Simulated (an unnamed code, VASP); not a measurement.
**InP in VASP and in the unnamed code**

INCAR

```
ALGO     = Normal         # electronic algorithm
EDIFF    = 1E-6           # SCF threshold, eV
ENCUT    = 520            # plane-wave cutoff, eV
GGA      = PE             # functional
ISIF     = 2              # what is computed and relaxed
ISMEAR   = -1             # smearing method
LASPH    = T              # aspherical terms in the spheres
LCHARG   = T              # write CHGCAR
LELF     = T              # ELF
LREAL    = F              # projectors in reciprocal space
LVHAR    = T            
LWAVE    = F              # write WAVECAR
NBANDS   = 16             # bands
NELM     = 60             # most SCF steps
PREC     = Accurate       # precision mode
SIGMA    = 0.03           # smearing width, eV
```

File KPOINTS:

```
k-points
0
Gamma
  11 11 11
```

File POSCAR:

```
InP
1.0
    0.0000000000      2.7979000000      2.8550000000
    2.7979000000      0.0000000000      2.8550000000
    2.7979000000      2.7979000000      0.0000000000
In P
1 1
Direct
    0.0000000000      0.0000000000      0.0000000000
    0.5000000000      0.5000000000      0.5000000000
```

Input for the unnamed code:

```yaml
crystal:
  lattice:
    - [0.0, 2.7979, 2.855]
    - [2.7979, 0.0, 2.855]
    - [2.7979, 2.7979, 0.0]
  atoms:
    - { symbol: In, position: [0.0, 0.0, 0.0] }
    - { symbol: P, position: [0.5, 0.5, 0.5] }
kpoints:
  mp_grid: { grid: [11, 11, 11] }
  band_path:
    path:
      - [0.0, 0.0, 0.0]
      - [0.0, 0.5, 0.5]
      - [0.25, 0.75, 0.5]
      - [0.0, 0.5, 0.0]
      - [0.0, 0.0, 0.0]
      - [0.5, 0.5, 0.0]
      - [0.37005, 0.62995, 0.0]
      - [-0.37005, 0.37005, 0.0]
      - [0.0, 0.0, 0.0]
    npoints: 5
scf:
  occupations: { method: fermi_dirac, width: 0.03 }
hamiltonian:
  xc: pbe
  pseudopotentials: { kind: all_electron, lapw: { basis_error: 0.00025 } }
output:
  forces: true
  stress: true
  eigenvalues: true
```

Change from the starting cell: equal xx and yy strain of -2 %.

Alike in both runs: task single point; functional PBE; k mesh 11 × 11 × 11; occupations fermi-dirac, width 0.03 eV; no spin polarisation.

|  | VASP | unnamed code |
| --- | --- | --- |
| version | VASP 6.6.1 | unnamed code |
| potentials or method | VASP PAW PBE potentials, release 64 (In_d, P), cutoff 520 eV | all-electron LAPW, scalar-relativistic |

The unnamed code gave:

| Property | Result |
| --- | --- |
| pressure (GPa) | -3.3 |
| traceless stress, the component that is largest in VASP (GPa) | -1.35 |

**Question.** Which values does VASP return?

**Answer.** Pressure (GPa): -3.3; traceless stress, the component that is largest in VASP (GPa): -1.34.

The unnamed code ran all-electron here, and VASP with PAW potentials.

Run times:

|  | VASP | unnamed code |
| --- | --- | --- |
| wall time | not given | 14 s |
| run on | 1 core | 1 thread |
| processor | Intel Xeon 6975P-C (Granite Rapids) | Intel Xeon 6975P-C (Granite Rapids) |
| launch command | `mpirun -np 1 vasp_std > vasp.out` | `dft run input.yaml --threads 1 --pin off --max-ram 3072MiB --backend cpu --events-out ev --progress --plain --runs-dir out` |

Each time is that of a single run on a host shared with other jobs, which can slow it. A run may also have computed things that aren't shown. The unnamed code was a development build. These times show the scale of the cost.
